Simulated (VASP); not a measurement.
# Sn3Pb5Se8 (I4/mmm) in VASP: single point with PBE

Aim: the single point of Sn3Pb5Se8 with PBE.

Everything below comes from runs of VASP 6.6.1. Logs are shortened: lines on timing, memory, paths and dates and some standing lists are left out, and cuts for length are marked.

## 1. The cell of the first run

Symmetry: I4/mmm, No. 139, tetragonal system. Conventional cell: a = 8.657 Å, b = 8.657 Å, c = 12.243 Å, α = 90.00°, β = 90.00°, γ = 90.00°. Se (site symmetry 4mm) has 1 Sn at 3.06 Å and 5 Pb at 3.06 Å within 4.0 Å. Se (site symmetry m2m) has 3 Sn at 3.06 Å and 3 Pb at 3.06 Å within 4.0 Å. Within 4.0 Å of Se (site symmetry -4m2) lie 2 Sn at 3.06 Å and 4 Pb at 3.06 Å. Sn (site symmetry mmm) has 6 Se at 3.06 Å within 4.0 Å. Within 4.0 Å of Sn (site symmetry 4/mmm) lie 6 Se at 3.06 Å. Within 4.0 Å of Pb (site symmetry 2/m) lie 6 Se at 3.06 Å. Pb (site symmetry 4/mmm) has 6 Se at 3.06 Å within 4.0 Å.

## 2. Single point, PBE

INCAR

```
PREC = Accurate
ENCUT = 500
EDIFF = 1E-6
ISMEAR = 0
SIGMA = 0.01
LREAL = F
LASPH = T
NELM = 120
ALGO = Normal
ISIF = 2
LWAVE = F
LCHARG = F
GGA = PE
NBANDS = 94
GGA_COMPAT = F
```

KPOINTS

```
regular mesh
0
Gamma
  2 2 2
```

POSCAR

```
Sn3Pb5Se8
1.0
    0.0000000000      6.1213000000      6.1213000000
    6.1213000000      0.0000000000      6.1213000000
    6.1213000000      6.1213000000      0.0000000000
Se Sn Pb
8 3 5
Direct
    0.2500000000      0.2500000000      0.2500000000
    0.2500000000      0.2500000000      0.7500000000
    0.2500000000      0.7500000000      0.2500000000
    0.2500000000      0.7500000000      0.7500000000
    0.7500000000      0.2500000000      0.2500000000
    0.7500000000      0.2500000000      0.7500000000
    0.7500000000      0.7500000000      0.2500000000
    0.7500000000      0.7500000000      0.7500000000
    0.0000000000      0.0000000000      0.0000000000
    0.5000000000      0.0000000000      0.5000000000
    0.5000000000      0.5000000000      0.5000000000
    0.0000000000      0.0000000000      0.5000000000
    0.0000000000      0.5000000000      0.0000000000
    0.0000000000      0.5000000000      0.5000000000
    0.5000000000      0.0000000000      0.0000000000
    0.5000000000      0.5000000000      0.0000000000
```

Potentials or basis: VASP PAW PBE potentials, release 64 (Se, Sn_d, Pb_d).

Command:

```
> cat potpaw_PBE.64/Se/POTCAR potpaw_PBE.64/Sn_d/POTCAR potpaw_PBE.64/Pb_d/POTCAR > POTCAR
> mpirun -np 1 vasp_std > vasp.out
```

OUTCAR:

```text
PREC = Accurate
   ENCUT = 500
   EDIFF = 1E-6
   ISMEAR = 0
   LREAL = F
   LASPH = T
   NELM = 120
   ISIF = 2
   GGA = PE

 ion  position               nearest neighbor table
   1  0.250  0.250  0.250-  10 3.06  12 3.06  13 3.06  14 3.06  15 3.06  16 3.06
   2  0.250  0.250  0.750-   9 3.06  10 3.06  11 3.06  13 3.06  14 3.06  15 3.06
   3  0.250  0.750  0.250-   9 3.06  11 3.06  12 3.06  14 3.06  15 3.06  16 3.06
   4  0.250  0.750  0.750-   9 3.06  10 3.06  11 3.06  12 3.06  13 3.06  16 3.06
   5  0.750  0.250  0.250-   9 3.06  10 3.06  11 3.06  12 3.06  13 3.06  16 3.06
   6  0.750  0.250  0.750-   9 3.06  11 3.06  12 3.06  14 3.06  15 3.06  16 3.06
[... 8 lines left out ...]
  15  0.500  0.000  0.000-   1 3.06   2 3.06   3 3.06   6 3.06   7 3.06   8 3.06
  16  0.500  0.500  0.000-   1 3.06   3 3.06   4 3.06   5 3.06   6 3.06   8 3.06

  LATTYP: Found a face centered cubic cell.
 ALAT       =    12.2426000000

  Lattice vectors:

 A1 = (   0.0000000000,   6.1213000000,   6.1213000000)
 A2 = (   6.1213000000,   0.0000000000,   6.1213000000)
 A3 = (   6.1213000000,   6.1213000000,   0.0000000000)

Analysis of symmetry for initial positions (statically):
=====================================================================
 Subroutine PRICEL returns:
 Original cell was already a primitive cell.

 Routine SETGRP: Setting up the symmetry group for a
 face centered cubic supercell.

 Subroutine GETGRP returns: Found 16 space group operations
 (whereof  8 operations were pure point group operations)
 out of a pool of 48 trial point group operations.

The static configuration has the point symmetry D_2h.
 The point group associated with its full space group is D_4h.

Analysis of symmetry for dynamics (positions and initial velocities):
=====================================================================
 Subroutine PRICEL returns:
 Original cell was already a primitive cell.

 Routine SETGRP: Setting up the symmetry group for a
 face centered cubic supercell.

 Subroutine GETGRP returns: Found 16 space group operations
 (whereof  8 operations were pure point group operations)
 out of a pool of 48 trial point group operations.

The dynamic configuration has the point symmetry D_2h.
 The point group associated with its full space group is D_4h.

 Subroutine INISYM returns: Found 16 space group operations
 (whereof  8 operations are pure point group operations),
 and found     1 'primitive' translations
[... 106 lines left out ...]
   IBRION =     -1    ionic relax: 0-MD 1-quasi-New 2-CG
   NFREE  =      0    steps in history (QN), initial steepest desc. (CG)
   ISIF   =      2    stress and relaxation
   ISYM   =      2    0-nonsym 1-usesym 2-fastsym
   POTIM  = 0.5000    time-step for ionic-motion
   TEBEG  =    0.0;   TEEND  =   0.0 temperature during run
   PSTRESS=    0.0 pullay stress
   NELECT =     160.0000    total number of electrons
   NUPDOWN=      -1.0000    fix difference up-down
   EMIN   =  10.00;   EMAX   =-10.00  energy-range for DOS
   EFERMI =   0.00;   METHOD = LEGACY
   ISMEAR =     0;   SIGMA  =   0.01  broadening in eV -4-tet -1-fermi 0-gaus
   EFERMI_NEDOS =   21; number of points for ismear=-14 and -15
   IALGO  =     38    algorithm
   IMIX   =      4    mixing-type and parameters
     AMIX     =   0.40;   BMIX     =  1.00
     AMIX_MAG =   1.60;   BMIX_MAG =  1.00
  volume/ion in A,a.u.               =      28.67       193.48
  Fermi-wavevector in a.u.,A,eV,Ry     =   1.152377  2.177676 18.068159  1.327972
  Thomas-Fermi vector in A             =   2.289028
   LORBIT       =      0    0 simple, 1 ext, 2 COOP (PROOUT), +10 PAW based schemes
   GGA     = PE    functional components
   LHFCALC =     F    Hartree Fock is set to
   AEXX    =    0.0000 exact exchange contribution
   IVDW    =     0    specifies the selected vdW correction
   LEPSILON=     F    determine dielectric tensor
   LRPA    =     F    only Hartree local field effects (RPA)
 non-spin polarized calculation
 Gauss-broadening in eV      SIGMA  =   0.01
  energy-cutoff  :      500.00
  volume of cell :      458.73
 maximum number of plane-waves:     11702
 NGX is ok and might be reduce to    64

 number of electron     159.9999972 magnetization

 Free energy of the ion-electron system (eV)
  ---------------------------------------------------
  ext. energy  EPLUGINS =         0.00000000
  ---------------------------------------------------
  free energy    TOTEN  =       -65.53099361 eV

  energy without entropy =      -65.53089243  energy(sigma->0) =      -65.53094302

 E-fermi :   5.2245     XC(G=0):  -9.4874

 val. band max:        5.2063302089   @ k =   0.0000   0.0000   0.0000
 cond. band min:       5.2408229720   @ k =   0.0000   0.0000   0.0000
 fundamental gap:      0.0344927631
 Fermi energy:         5.2244621068

 k-point     1 :       0.0000    0.0000    0.0000
  band No.  band energies     occupation
      1     -16.5572      2.00000
      2     -16.5484      2.00000
      3     -16.5484      2.00000
      4     -16.5484      2.00000
      5     -16.5422      2.00000
      6     -16.5264      2.00000
[... 369 lines left out ...]
     91       7.1911      0.00000
     92       7.3974      0.00000
 [bands above 92 left out]

------------------------ aborting loop because EDIFF is reached ----------------------------------------

  FORCE on cell =-STRESS in cart. coord.  units (eV):
  Direction    XX          YY          ZZ          XY          YZ          ZX
  --------------------------------------------------------------------------------------
  -------------------------------------------------------------------------------------
  Total        1.2106352      0.7739899      1.2106352      0.0000000      0.0000000     -0.0000000
  in kB        4.2282719      2.7032419      4.2282719      0.0000000      0.0000000     -0.0000000
  external PRESSURE =       3.7199286 kB  Pullay stress =       0.0000000 kB

 VOLUME and BASIS-vectors are now :
 -----------------------------------------------------------------------------
  energy-cutoff  :      500.00
  volume of cell :      458.73
      direct lattice vectors                 reciprocal lattice vectors
     0.000000000  6.121300000  6.121300000    -0.081681996  0.081681996  0.081681996
     6.121300000  0.000000000  6.121300000     0.081681996 -0.081681996  0.081681996
     6.121300000  6.121300000  0.000000000     0.081681996  0.081681996 -0.081681996

 POSITION                                       TOTAL-FORCE (eV/Angst)
 -----------------------------------------------------------------------------------
      3.06065      3.06065      3.06065         0.000000      0.207639      0.000000
      6.12130      6.12130      3.06065        -0.201529      0.000000      0.000000
      6.12130      3.06065      6.12130         0.000000      0.000000      0.000000
      9.18195      6.12130      6.12130         0.000000      0.000000      0.201529
      3.06065      6.12130      6.12130         0.000000      0.000000     -0.201529
      6.12130      9.18195      6.12130        -0.000000     -0.000000     -0.000000
[... 8 lines left out ...]
      0.00000      3.06065      3.06065         0.000000      0.000000      0.000000
      3.06065      3.06065      6.12130         0.000000      0.000000      0.000000
 -----------------------------------------------------------------------------------
    total drift:                                0.000000      0.000000      0.000000

  FREE ENERGIE OF THE ION-ELECTRON SYSTEM (eV)
  ---------------------------------------------------
  free  energy   TOTEN  =       -65.5309936075 eV

  energy  without entropy=      -65.5308924292  energy(sigma->0) =      -65.53094302
```

stdout:

```text
POSCAR found type information on POSCAR SeSnPb
 POSCAR found :  3 types and      16 ions
 scaLAPACK will be used
 LDA part: xc-table for (Slater+PW92), standard interpolation
 POSCAR, INCAR and KPOINTS ok, starting setup
 FFT: planning ... GRIDC
 FFT: planning ... GRID_SOFT
 FFT: planning ... GRID
 WAVECAR not read
 entering main loop
```

Run time: 6.7 min. Hardware: 1 thread of Intel Xeon (Emerald Rapids), shared host; peak memory 0.65 GiB.

What came out:

* Free energy: -65.5310 eV
* Pressure: 0.4 GPa
* Largest force: 0.208 eV/Å
* Band gap on the k mesh: 0.03 eV

Forces on the atoms (eV/Å):
```
Se   0.000  0.208  0.000
Se  -0.202  0.000  0.000
Se   0.000  0.000  0.000
Se   0.000  0.000  0.202
Se   0.000  0.000 -0.202
Se   0.000  0.000  0.000
Se   0.202  0.000  0.000
Se   0.000 -0.208  0.000
Sn   0.000  0.000  0.000
Sn   0.000  0.000  0.000
Sn   0.000  0.000  0.000
Pb   0.000  0.000  0.000
Pb   0.000  0.000  0.000
Pb   0.000  0.000  0.000
Pb   0.000  0.000  0.000
Pb   0.000  0.000  0.000
```

Caveat: the k points lie up to 0.44 Å⁻¹ apart; spin-orbit coupling is left out, which moves the levels of the heavy elements.
